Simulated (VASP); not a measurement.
Input of a VASP 6.6.1 run:

The input INCAR:

```
SYSTEM = ZnS
ALGO = Normal
EDIFF = 1E-7
EDIFFG = -0.008
ENCUT = 520
GGA = PE
IBRION = 2
ISIF = 2
ISMEAR = 0
LASPH = .TRUE.
LCHARG = .FALSE.
LREAL = .FALSE.
LWAVE = .FALSE.
NELM = 80
NSW = 60
PREC = Accurate
SIGMA = 0.02
```

The input KPOINTS:

```
k-points
0
G
  12 12 4
  0 0 0
```

POSCAR

```
ZnS
1.0
    3.9209482690      0.0000000000      0.0000000000
   -1.9604741345      3.3956408079      0.0000000000
    0.0000000000      0.0000000000      6.4307359143
Zn S
2 2
Direct
    0.3333333333      0.6666666667      0.0002666736
    0.6666666667      0.3333333333      0.5002666736
    0.3333333333      0.6666666667      0.3747333264
    0.6666666667      0.3333333333      0.8747333264
```

Potentials or basis: VASP PAW PBE potentials, release 64 (Zn, S).

Run with:

```sh
$ cat potpaw_PBE.64/Zn/POTCAR potpaw_PBE.64/S/POTCAR > POTCAR
$ mpirun -np 1 vasp_std > vasp.out
```

What does it give for the band gap on the k mesh?

1.82 eV.

Estimate the energy gained by relaxing.

0.0 meV/atom.

Forces on the atoms (eV/Å):
```
Zn   0.000  0.000 -0.007
Zn   0.000  0.000 -0.007
S    0.000  0.000  0.007
S    0.000  0.000  0.007
```

Caveat: the cell differs from its parent crystal (equal strain along all axes, cell held: +2.0 %). A k mesh can miss the band edges.

Timing: the PBE relaxation behind this (4 atoms in its input) took 2.9 min on one MPI rank of Intel Xeon Platinum 8259CL (Skylake/Cascade Lake). The host was shared with other jobs.
